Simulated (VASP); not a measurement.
Crystal: InGa2N3.

```
In Ga N
1.0
     2.46292   -4.13624    0.00000
     2.46292    4.13624    0.00000
     0.00000    0.00000    3.82163
In Ga N
1 2 3
Direct
  0.00000 0.00000 0.00000
  0.50000 0.00000 0.50000
  0.00000 0.50000 0.50000
  0.66109 0.33891 0.00000
  0.33891 0.66109 0.00000
  0.50000 0.50000 0.50000
```

| Property | Result |
| --- | --- |
| Program | VASP 6.6.1 |
| Task | relaxation of cell and atoms |
| Functional | PBEsol |
| Potentials or basis | VASP PAW PBE potentials, release 64 (In_d, Ga_d, N) |
| Cutoff | 600 eV |
| k mesh | 6 × 6 × 6 |
| Occupations | fermi-dirac, width 0.03 eV |
| Spin | no spin polarisation |

At the start: pressure -8.0 GPa; volume 12.98 Å³/atom.

Task: Where does the relaxation end?

Result: Over 41 steps the energy falls by 727.0 meV/atom and the volume is 13.04 Å³/atom (+0.5 %); space group Cmmm (No. 65, to 0.1 Å) before and after.

The path:
```tsv
step	energy change (eV)	largest force (eV/Å)	pressure (GPa)	volume (Å³)
1	0.0000	0.0032	-7.97	77.86
3	-0.3607	0.3935	4.31	69.56
5	-0.8359	1.3652	20.66	64.97
7	-1.1194	1.4360	13.01	67.38
9	-1.3413	0.9231	6.80	70.25
11	-1.6141	0.9296	0.76	72.99
13	-1.6954	0.9013	-3.45	75.42
15	-1.9829	0.7371	1.00	72.98
17	-2.0176	0.7012	2.98	72.16
19	-2.5437	1.2728	0.60	76.50
21	-2.7913	1.3997	1.90	78.75
23	-3.2113	1.2541	-4.12	84.65
25	-3.3289	1.0592	-6.80	87.04
27	-4.0446	0.0040	-7.16	85.00
29	-4.0592	0.2883	-7.06	84.74
31	-4.2908	0.0988	1.69	78.38
33	-4.3489	0.0117	-0.76	78.92
35	-4.3562	0.1519	0.32	78.23
37	-4.3601	0.1076	-0.33	78.49
39	-4.3608	0.0826	-0.47	78.64
41	-4.3622	0.0018	0.00	78.26
```

Final structure:
```
In Ga N
1.0
     2.58151   -5.19624    0.00000
     2.58151    5.19624    0.00000
     0.00000    0.00000    2.91698
In Ga N
1 2 3
Direct
  0.00000 0.00000 0.00000
  0.50000 0.00000 0.50000
  0.00000 0.50000 0.50000
  0.79633 0.20367 0.00000
  0.20367 0.79633 0.00000
  0.50000 0.50000 0.50000
```

Caveat: a cell axis changed by over 15 % at a fixed basis, so the end point is rough; the PAW data sets were made with another functional, which shifts forces and pressure a little.

Run time: the PBEsol cell relaxation behind this (6 atoms in its input) needed 42 min (wall time) on one MPI rank of Intel Xeon 6975P-C (Granite Rapids). Command: `mpirun -np 1 vasp_std > vasp.out`. The host was shared with other jobs, which can slow a run.
